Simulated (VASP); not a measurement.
# Sn8O15 (a cell with a defect) in VASP: single point with PBE

Aim: the single point of Sn8O15 (a cell with a defect) with PBE.

Everything below comes from runs of VASP 6.6.1. Logs are shortened: lines on timing, memory, paths and dates and some standing lists are left out, and cuts for length are marked.

### 1 The cell of the first run

The cell holds a defect, 23 atoms: a = 6.827 Å, b = 6.827 Å, c = 6.476 Å, α = 90.00°, β = 90.00°, γ = 90.00°.

### 2 Single point, PBE, collinear spin

File INCAR:

```
SYSTEM = Sn8O15
ALGO = Normal ; EDIFF = 1E-6
ENCUT = 520 ; GGA = PE
GGA_COMPAT = .FALSE. ; ISIF = 2
ISMEAR = -1 ; ISPIN = 2
LASPH = .TRUE. ; LCHARG = .TRUE.
LELF = .TRUE. ; LORBIT = 11
LREAL = .FALSE. ; LVHAR = .TRUE.
LWAVE = .FALSE. ; MAGMOM = 0.01 0.02 0.02 0.02 0.02 0.02 0.03 0.05 0.02 0.06 0.02 0.07 0.01 0.02 0.01 0 0.02 0.05 0.02 0.05 0.01 0.01 0.01
NBANDS = 122 ; NELECT = 203.0
NELM = 200 ; NUPDOWN = 1.0
PREC = Accurate ; SIGMA = 0.01
```

File KPOINTS:

```
k-points
0
G
  1 1 1
  0 0 0
```

File POSCAR:

```
Sn8O15
1.0
    4.8274600320      4.8274600320      0.0000000000
   -4.8274600320      4.8274600320      0.0000000000
    0.0000000000      0.0000000000      6.4759066843
Sn O
8 15
Direct
    0.0128173526      0.4990014703      0.2665469771
    0.5014486535      0.0003669081      0.2476433969
    0.0028032794     -0.0006144243     -0.0007447105
    0.5005359654      0.5005746299      0.0003462545
   -0.0166747456      0.5004334911      0.7554836560
    0.5017926500      0.0000562457      0.7508392369
   -0.0002292452      0.0001309278      0.4974203833
    0.4740750417      0.5001059075      0.5005671064
    0.0013325670      0.8082545719      0.2504085451
    0.5002103663      0.3018932291      0.2422245200
    0.0033369656      0.1899402434      0.2493826008
    0.4958423275      0.6984304740      0.2436917833
    0.3063457074      0.0004454800     -0.0012402888
    0.8090886947      0.5016484981      0.0130519555
    0.1929332716      0.4994502766     -0.0079754525
    0.6978942853      0.0002623012     -0.0004183807
    0.0043674591      0.8069182987      0.7463330482
    0.5049274444      0.3022312171      0.7571291553
    0.0033464075      0.1936806953      0.7465569378
    0.5033095548      0.6981491667      0.7574469527
    0.3076466300      0.0015562927      0.4995449369
    0.7895681149      0.5028576602      0.5086257332
    0.6939867602     -0.0005868153      0.4989244444
```

Potentials or basis: VASP PAW PBE potentials, release 64 (Sn_d, O).

On the command line:

```
$ cat potpaw_PBE.64/Sn_d/POTCAR potpaw_PBE.64/O/POTCAR > POTCAR
$ mpirun -np 1 vasp_gam > vasp.out
```

OUTCAR:

```text
SYSTEM = Sn8O15
   EDIFF = 1E-6
   ENCUT = 520
   GGA = PE
   ISIF = 2
   ISMEAR = -1
   ISPIN = 2
   LASPH = .TRUE.
   LORBIT = 11
   LREAL = .FALSE.
   NELECT = 203.0
   NELM = 200
   NUPDOWN = 1.0
   PREC = Accurate

 ion  position               nearest neighbor table
   1  0.013  0.499  0.267-  11 2.11   9 2.12  14 2.15  15 2.16  22 2.19   5 3.17   5 3.32   8 3.49
                             7 3.72   7 3.73   4 3.75
   2  0.501  0.000  0.248-  10 2.06  12 2.06  13 2.09  23 2.09  16 2.09  21 2.10   6 3.22   6 3.26

   3  0.003  0.999  0.999-  13 2.07  11 2.08  16 2.08   9 2.09  17 2.10  19 2.11   7 3.23   7 3.25
                             5 3.76
   4  0.501  0.501  0.000-  10 2.07  20 2.07  12 2.08  18 2.08  15 2.10  14 2.11   8 3.24   8 3.24
                             5 3.66   1 3.75
   5  0.983  0.500  0.755-  14 2.05  22 2.08  15 2.10  17 2.10  19 2.10   1 3.17   1 3.32   4 3.66
                             8 3.74   3 3.76
   6  0.502  0.000  0.751-  20 2.06  18 2.06  13 2.09  23 2.09  16 2.09  21 2.10   2 3.22   2 3.26
[... 6 lines left out ...]
  10  0.500  0.302  0.242-   2 2.06   4 2.07   8 2.16
  11  0.003  0.190  0.249-   7 2.06   3 2.08   1 2.11
  12  0.496  0.698  0.244-   2 2.06   4 2.08   8 2.15
  13  0.306  0.000  0.999-   3 2.07   6 2.09   2 2.09
  14  0.809  0.502  0.013-   5 2.05   4 2.11   1 2.15
  15  0.193  0.499  0.992-   5 2.10   4 2.10   1 2.16
  16  0.698  0.000  1.000-   3 2.08   2 2.09   6 2.09
  17  0.004  0.807  0.746-   7 2.08   5 2.10   3 2.10
  18  0.505  0.302  0.757-   6 2.06   4 2.08   8 2.15
  19  0.003  0.194  0.747-   7 2.09   5 2.10   3 2.11
  20  0.503  0.698  0.757-   6 2.06   4 2.07   8 2.15
  21  0.308  0.002  0.500-   6 2.10   2 2.10   7 2.10
  22  0.790  0.503  0.509-   5 2.08   8 2.15   1 2.19
  23  0.694  0.999  0.499-   7 2.09   2 2.09   6 2.09

  LATTYP: Found a simple tetragonal cell.
 ALAT       =     6.8270594491
 C/A-ratio  =     0.9485645661

  Lattice vectors:

 A1 = (   4.8274600320,   4.8274600320,   0.0000000000)
 A2 = (  -4.8274600320,   4.8274600320,   0.0000000000)
 A3 = (   0.0000000000,   0.0000000000,   6.4759066843)

Analysis of symmetry for initial positions (statically):
=====================================================================
 Subroutine PRICEL returns:
 Original cell was already a primitive cell.

 Routine SETGRP: Setting up the symmetry group for a
 simple tetragonal supercell.

 Subroutine GETGRP returns: Found  1 space group operations
 (whereof  1 operations were pure point group operations)
 out of a pool of 16 trial point group operations.

The static configuration has the point symmetry C_1 .

[... 186 lines left out ...]
  ext. energy  EPLUGINS =         0.00000000
  ---------------------------------------------------
  free energy    TOTEN  =      -131.60963989 eV

  energy without entropy =     -131.60959337  energy(sigma->0) =     -131.60961663

 E-fermi :   5.7362     XC(G=0): -10.8903

 val. band max:        7.6863447276   @ k =   0.0000   0.0000   0.0000
 cond. band min:       7.8521965909   @ k =   0.0000   0.0000   0.0000
 fundamental gap:      0.1658518633
 Fermi energy:         7.7692706601

 spin component 1

 k-point     1 :       0.0000    0.0000    0.0000
  band No.  band energies     occupation
      1     -15.5702      1.00000
      2     -15.4605      1.00000
      3     -15.3183      1.00000
      4     -15.3171      1.00000
      5     -15.2710      1.00000
      6     -15.2169      1.00000
[... 105 lines left out ...]
    112      12.1832      0.00000
    113      12.2963      0.00000
 Fermi energy:         5.7361819716

 spin component 2

 k-point     1 :       0.0000    0.0000    0.0000
  band No.  band energies     occupation
      1     -15.5557      1.00000
      2     -15.4450      1.00000
      3     -15.2960      1.00000
      4     -15.2904      1.00000
      5     -15.2517      1.00000
      6     -15.1993      1.00000
[... 105 lines left out ...]
    112      12.2586      0.00000
    113      12.3902      0.00000
 [bands above 113 left out]

------------------------ aborting loop because EDIFF is reached ----------------------------------------

  FORCE on cell =-STRESS in cart. coord.  units (eV):
  Direction    XX          YY          ZZ          XY          YZ          ZX
  --------------------------------------------------------------------------------------
  -------------------------------------------------------------------------------------
  Total       21.3702645     21.5727132     24.0871955     -3.3827791     -1.0653840     -1.0606338
  in kB      113.4364244    114.5110512    127.8582831    -17.9562759     -5.6552106     -5.6299960
  external PRESSURE =     118.6019196 kB  Pullay stress =       0.0000000 kB

 VOLUME and BASIS-vectors are now :
 -----------------------------------------------------------------------------
  energy-cutoff  :      520.00
  volume of cell :      301.83
      direct lattice vectors                 reciprocal lattice vectors
     4.827460032  4.827460032  0.000000000     0.103574136  0.103574136  0.000000000
    -4.827460032  4.827460032  0.000000000    -0.103574136  0.103574136  0.000000000
     0.000000000  0.000000000  6.475906684     0.000000000  0.000000000  0.154418531

 POSITION                                       TOTAL-FORCE (eV/Angst)
 -----------------------------------------------------------------------------------
     -2.34703      2.47078      1.72613        -0.678317     -0.569499     -1.340015
      2.41895      2.42249      1.60372         0.002423     -0.023532      0.169182
     -4.81096      4.83803      6.47108         0.066252      0.037368     -0.345163
     -0.00019      4.83282      0.00224         0.294638      0.256170      0.111943
      2.33114      7.16279      4.89244        -0.248085     -0.292046      1.105140
      2.42211      2.42266      4.86236        -0.038069      0.012041     -0.159975
[... 15 lines left out ...]
      1.38408      6.23913      3.29381         0.742576      0.654043     -0.643177
     -1.47443      8.17482      3.23099         0.025175      0.042743      0.007462
 -----------------------------------------------------------------------------------
    total drift:                               -0.002649     -0.003700     -0.000007

  FREE ENERGIE OF THE ION-ELECTRON SYSTEM (eV)
  ---------------------------------------------------
  free  energy   TOTEN  =      -131.6096398939 eV

  energy  without entropy=     -131.6095933742  energy(sigma->0) =     -131.60961663

 total charge

# of ion       s       p       d       tot
------------------------------------------
    1        0.989   0.953  10.198  12.140
    2        0.910   1.081  10.332  12.324
    3        0.938   1.047  10.322  12.307
    4        0.908   1.078  10.334  12.319
    5        0.978   1.033  10.259  12.271
    6        0.909   1.081  10.331  12.321
[... 15 lines left out ...]
   22        1.579   3.428   0.000   5.006
   23        1.573   3.489   0.000   5.062
--------------------------------------------------
tot         31.201  60.432  82.327 173.960

 magnetization (x)

# of ion       s       p       d       tot
------------------------------------------
    1        0.002   0.022   0.004   0.029
    2        0.038   0.004   0.001   0.043
    3        0.033   0.002   0.002   0.037
    4        0.036   0.000   0.005   0.041
    5        0.047   0.002   0.003   0.052
    6        0.033   0.004   0.001   0.039
[... 15 lines left out ...]
   22        0.005   0.001   0.000   0.006
   23        0.010  -0.003   0.000   0.007
--------------------------------------------------
tot          0.408   0.332   0.032   0.772
```

OSZICAR:

```text
N       E                     dE             d eps       ncg     rms          rms(c)
DAV:   1     0.461757085609E+04    0.46176E+04   -0.88627E+04   600   0.309E+03
DAV:   2     0.114147748195E+04   -0.34761E+04   -0.33053E+04   512   0.941E+02
DAV:   3     0.235231556094E+01   -0.11391E+04   -0.10723E+04   570   0.348E+02
DAV:   4    -0.150556820389E+03   -0.15291E+03   -0.14953E+03   574   0.138E+02
DAV:   5    -0.157212613898E+03   -0.66558E+01   -0.65967E+01   568   0.297E+01    0.307E+01
DAV:   6    -0.130967705417E+03    0.26245E+02   -0.97319E+01   720   0.680E+01    0.112E+01
DAV:   7    -0.131733633782E+03   -0.76593E+00   -0.11601E+01   536   0.103E+01    0.643E+00
DAV:   8    -0.131644519792E+03    0.89114E-01   -0.13978E+00   640   0.643E+00    0.194E+00
DAV:   9    -0.131601966885E+03    0.42553E-01   -0.27409E-01   736   0.356E+00    0.655E-01
DAV:  10    -0.131607835602E+03   -0.58687E-02   -0.46900E-02   656   0.112E+00    0.315E-01
DAV:  11    -0.131608646504E+03   -0.81090E-03   -0.65396E-03   768   0.532E-01    0.182E-01
DAV:  12    -0.131609316875E+03   -0.67037E-03   -0.18998E-03   688   0.242E-01    0.916E-02
DAV:  13    -0.131609576850E+03   -0.25998E-03   -0.74643E-04   584   0.198E-01    0.504E-02
DAV:  14    -0.131609620847E+03   -0.43997E-04   -0.12673E-04   744   0.852E-02    0.224E-02
DAV:  15    -0.131609637137E+03   -0.16290E-04   -0.63545E-05   592   0.362E-02    0.951E-03
DAV:  16    -0.131609639818E+03   -0.26807E-05   -0.86053E-06   560   0.175E-02    0.475E-03
DAV:  17    -0.131609639894E+03   -0.76085E-07   -0.16107E-06   360   0.117E-02
   1 F= -.13160964E+03 E0= -.13160962E+03  d E =-.465197E-04  mag=     1.0000
```

stdout:

```text
POSCAR found type information on POSCAR SnO
 POSCAR found :  2 types and      23 ions
 scaLAPACK will be used
 -----------------------------------------------------------------------------
|                                                                             |
|                                                                             |
|     You have a (more or less) 'large supercell' and for larger cells it     |
|     might be more efficient to use real-space projection operators.         |
|     Therefore, try LREAL= Auto in the INCAR file.                           |
|     Mind: For very accurate calculation, you might also keep the            |
|     reciprocal projection scheme (i.e. LREAL=.FALSE.).                      |
|                                                                             |
 -----------------------------------------------------------------------------

 LDA part: xc-table for (Slater+PW92), standard interpolation
 POSCAR, INCAR and KPOINTS ok, starting setup
 FFT: planning ... GRIDC
 FFT: planning ... GRID_SOFT
 FFT: planning ... GRID
 WAVECAR not read
 entering main loop
 the old and the new charge density differ
 old charge density:   202.00000 new  203.00000
    0.307E+01
```

Run time: 3.4 min. Hardware: 1 thread of Intel Xeon (Emerald Rapids), shared host; peak memory 0.44 GiB.

What came out:

```
Free energy                                           : -131.6096 eV
Largest force                                         : 1.606 eV/Å
Net moment                                            : 1.00 μB per cell
Site moments                                          : Sn +0.03, +0.04, +0.05, +0.08, +0.13 (each value once); O +0.01, +0.05, +0.06, +0.02, +0.00, +0.04 (each value once) μB
Valence electrons inside the program's atomic spheres : Sn 12.14, 12.32, 12.31, 12.27, 12.35, 12.13 (each value once); O 5.06, 5.07, 5.05, 5.02, 5.01 (each value once)
```

Forces in eV/Å, atoms in the order of the input:
```
Sn  -0.678 -0.569 -1.340
Sn   0.002 -0.024  0.169
Sn   0.066  0.037 -0.345
Sn   0.295  0.256  0.112
Sn  -0.248 -0.292  1.105
Sn  -0.038  0.012 -0.160
Sn  -0.018 -0.070  0.322
Sn   0.267  0.218 -0.136
O    0.759 -0.585  0.173
O   -0.382  0.228  0.383
O   -0.708  0.803  0.229
O    0.220 -0.331  0.281
O    0.034  0.022  0.031
O   -0.089 -0.119  0.233
O   -0.132 -0.135  0.435
O    0.103  0.069 -0.007
O    0.501 -0.525 -0.056
O   -0.326  0.235 -0.352
O   -0.528  0.475 -0.076
O    0.223 -0.308 -0.375
O   -0.090 -0.096  0.009
O    0.743  0.654 -0.643
O    0.025  0.043  0.007
```

Caveat: the k points lie up to 0.97 Å⁻¹ apart, too coarse for converged energies, forces and pressures; the cell carries a net charge on a neutralising background, which shifts energy and pressure; the cell is charged against a uniform background, so pressure and absolute levels hang on convention; spin-orbit coupling is left out, which moves the levels of the heavy elements; the total moment is fixed, so each spin has its own Fermi level and the state may be an excited one.
